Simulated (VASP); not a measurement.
Here is a VASP 6.6.1 calculation.

Contents of INCAR:

```
SYSTEM = Ba16Ti15O48
PREC     = Accurate       ! precision mode
ENCUT    = 520            ! plane-wave cutoff, eV
EDIFF    = 1E-6           ! SCF threshold, eV
ISMEAR   = -1             ! smearing method
SIGMA    = 0.01           ! smearing width, eV
LREAL    = Auto         
LASPH    = .True.         ! aspherical terms in the spheres
NELM     = 120            ! most SCF steps
ALGO     = Normal         ! electronic algorithm
ISIF     = 2              ! what is computed and relaxed
LWAVE    = .False.        ! write WAVECAR
LCHARG   = .True.         ! write CHGCAR
GGA      = PE             ! functional
LELF     = .True.         ! ELF
LVHAR    = .True.       
NBANDS   = 359            ! bands
NELECT   = 632.0        
GGA_COMPAT= .False.
```

KPOINTS

```
regular mesh
0
Gamma
  1 1 1
  0 0 0
```

Contents of POSCAR:

```
Ba16Ti15O48
1.0
    0.0000000000      7.9691230600      8.4107998800
    7.9691230600      0.0000000000      8.4107998800
    7.9691230600      7.9691230600      0.0000000000
Ba Ti O
16 15 48
Direct
    0.1499534404      0.1249085267      0.1198805154
    0.3782754611      0.3932334432      0.3737180713
    0.1406274904      0.1452454389      0.6103444741
    0.4090776831      0.4021607363      0.8414764777
    0.1440172080      0.6537749278      0.1124970891
    0.3808850955      0.8959435240      0.3700824771
    0.1472960645      0.6455439859      0.6168792349
    0.3942091284      0.8827559824      0.8857497734
    0.6479627260      0.1460943310      0.1032633443
    0.8672986621      0.4062919776      0.3615355429
    0.6401558095      0.1624766507      0.6049284896
    0.8999204668      0.3955111397      0.8482900823
    0.7100542522      0.6626362368      0.0350983769
    0.9159720285      0.8971961859      0.3434337963
    0.6366644556      0.6428824547      0.6034298340
    0.8983835400      0.9062052288      0.8526107532
    0.0247347172      0.0280210261      0.4808091136
    0.2699417337      0.2747171650      0.2396967760
    0.0273857303      0.0257651003      0.9757786003
    0.2707170314      0.2620012669      0.7464242448
    0.0133227701      0.5206273969      0.4877977384
    0.4983666526      0.6312344716      0.2674913915
    0.0482752017      0.5095239454      0.9837625693
    0.2795583638      0.7751313359      0.7357539785
    0.5198447963      0.0261781820      0.4864632930
    0.7797772986      0.2836461722      0.2129526343
    0.5206699562      0.0178257951      0.9959181187
    0.7703242005      0.2783550126      0.7255245786
    0.7626910246      0.7798932938      0.2339649362
    0.5371344819      0.5235605919      0.9791317256
    0.7814602437      0.7902801602      0.7034580982
    0.1569509470      0.3754387263      0.1013114721
    0.3750684679      0.1380973500      0.3720122278
    0.1291367905      0.3885450070      0.3565975834
    0.3957067664      0.1245518371      0.1219071503
    0.1233534127      0.1490809612      0.3662089859
    0.3814593950      0.3806052233      0.1300379139
    0.1342101257      0.3870216314      0.6073884110
    0.3780665131      0.1278166443      0.8769798608
    0.1357582067      0.3863300682      0.8613383296
    0.3893813118      0.1306455658      0.6170873974
    0.1329518063      0.1404661840      0.8605189859
    0.3764170998      0.3662970402      0.6325986902
    0.1364248031      0.8989700611      0.0936761736
    0.3436278308      0.6447352403      0.3986810726
    0.1151976744      0.9214202602      0.3653687532
    0.4521736348      0.6089468445      0.1262321653
    0.1176672977      0.6253865247      0.3670623233
    0.4477216471      0.8588200798      0.1168890342
    0.1377992393      0.8978557667      0.6107668144
    0.3796404918      0.6479737807      0.8859853398
    0.1252671070      0.8958709682      0.8643456698
    0.3794152164      0.6521895208      0.6365826468
    0.1447002983      0.6280118209      0.8688548870
    0.3847033917      0.8877397948      0.6281193417
    0.6647259735      0.3716988760      0.0858645187
    0.8617086325      0.1677946399      0.3645963105
    0.6206026139      0.4306927595      0.3068767266
    0.8938779673      0.1364567361      0.1179208139
    0.6210227440      0.1397069240      0.3666888199
    0.8966284234      0.3845719563      0.1048601896
    0.6535252384      0.3806085092      0.6149780742
    0.8789767178      0.1410173520      0.8724974274
    0.6307869414      0.3953264038      0.8587912607
    0.8843599427      0.1374337182      0.6228825619
    0.6245167091      0.1401124690      0.8643804896
    0.8865701576      0.3839009216      0.6179057942
    0.6712485776      0.8972443348      0.0787684512
    0.8656371167      0.6338067150      0.3651882735
    0.6252139392      0.8909271154      0.3549104661
    0.9105026050      0.6262531358      0.1011191179
    0.6186971887      0.6713182860      0.3051250367
    0.8839873959      0.8782860158      0.1289180316
    0.6467795132      0.8875299679      0.5928947804
    0.9049930339      0.6508692131      0.8227103654
    0.6482262030      0.8952309218      0.8323196376
    0.8823579776      0.6425202959      0.6008571655
    0.6422291268      0.6330882214      0.8534880192
    0.8866727862      0.8990851933      0.5978534171
```

Potentials or basis: VASP PAW PBE potentials, release 64 (Ba_sv, Ti_sv, O).

Command:

```sh
$ cat potpaw_PBE.64/Ba_sv/POTCAR potpaw_PBE.64/Ti_sv/POTCAR potpaw_PBE.64/O/POTCAR > POTCAR
$ mpirun -np 1 vasp_gam > vasp.out
```

**Question.** Predict the largest force.

**Answer.** 0.203 eV/Å.

Forces in eV/Å, atoms in the order of the input:
```
Ba  -0.015 -0.036  0.032
Ba  -0.023 -0.022 -0.004
Ba  -0.014 -0.004 -0.036
Ba   0.033 -0.018 -0.119
Ba  -0.070  0.007 -0.039
Ba   0.006 -0.003 -0.059
Ba   0.053  0.005 -0.070
Ba  -0.034 -0.031 -0.017
Ba   0.012 -0.001 -0.091
Ba  -0.041 -0.003 -0.001
Ba  -0.058 -0.043 -0.066
Ba   0.008 -0.006 -0.013
Ba   0.040 -0.011 -0.199
Ba   0.037 -0.027 -0.108
Ba  -0.020 -0.021 -0.013
Ba  -0.090 -0.001 -0.060
Ti   0.079 -0.006 -0.047
Ti  -0.043 -0.023 -0.070
Ti   0.029 -0.054 -0.036
Ti  -0.027 -0.026 -0.121
Ti  -0.033 -0.038 -0.091
Ti   0.012  0.034 -0.004
Ti  -0.031 -0.056 -0.059
Ti   0.084  0.015 -0.043
Ti  -0.052 -0.026 -0.084
Ti  -0.013 -0.006 -0.058
Ti  -0.035 -0.027 -0.037
Ti   0.012  0.064 -0.040
Ti  -0.036 -0.009 -0.070
Ti  -0.001 -0.008 -0.087
Ti  -0.035  0.000 -0.055
O    0.017  0.043  0.004
O   -0.012  0.033  0.043
O    0.039 -0.018 -0.002
O    0.054 -0.022  0.033
O    0.017 -0.018  0.056
O   -0.021 -0.023  0.065
O    0.024  0.030  0.036
O    0.020  0.008  0.073
O    0.024  0.014  0.021
O    0.039  0.029  0.013
O    0.001  0.035  0.037
O    0.045 -0.020  0.082
O    0.001  0.064  0.020
O   -0.073 -0.058  0.067
O   -0.065  0.086 -0.024
O    0.031 -0.014  0.016
O    0.056  0.067  0.066
O    0.023 -0.041 -0.024
O   -0.010  0.002  0.004
O   -0.057 -0.012  0.012
O   -0.022  0.028  0.049
O   -0.082 -0.064  0.000
O    0.041 -0.005  0.060
O    0.010  0.013  0.066
O    0.082  0.006  0.032
O   -0.063  0.016 -0.005
O    0.002  0.027  0.018
O   -0.006 -0.036  0.038
O   -0.008  0.026  0.079
O   -0.013  0.033  0.051
O    0.017 -0.076  0.032
O   -0.003  0.008  0.057
O    0.022  0.052  0.045
O   -0.019 -0.024  0.056
O   -0.008  0.046  0.024
O   -0.005 -0.023  0.039
O    0.064  0.029 -0.063
O    0.025  0.038  0.094
O    0.061  0.019  0.039
O    0.055  0.102  0.089
O   -0.005  0.071 -0.009
O   -0.014 -0.038  0.043
O    0.015  0.020  0.005
O   -0.115 -0.006  0.098
O    0.041 -0.083  0.072
O    0.028  0.012  0.028
O   -0.017 -0.024  0.063
O    0.028  0.028  0.069
```

Caveat: the k points lie up to 0.67 Å⁻¹ apart; the cell carries a net charge on a neutralising background, which shifts energy and pressure.

The PBE single point behind this (79 atoms in its input) took 28 min on one MPI rank of AMD EPYC 7R43 (Zen 3). The host was shared with other jobs.
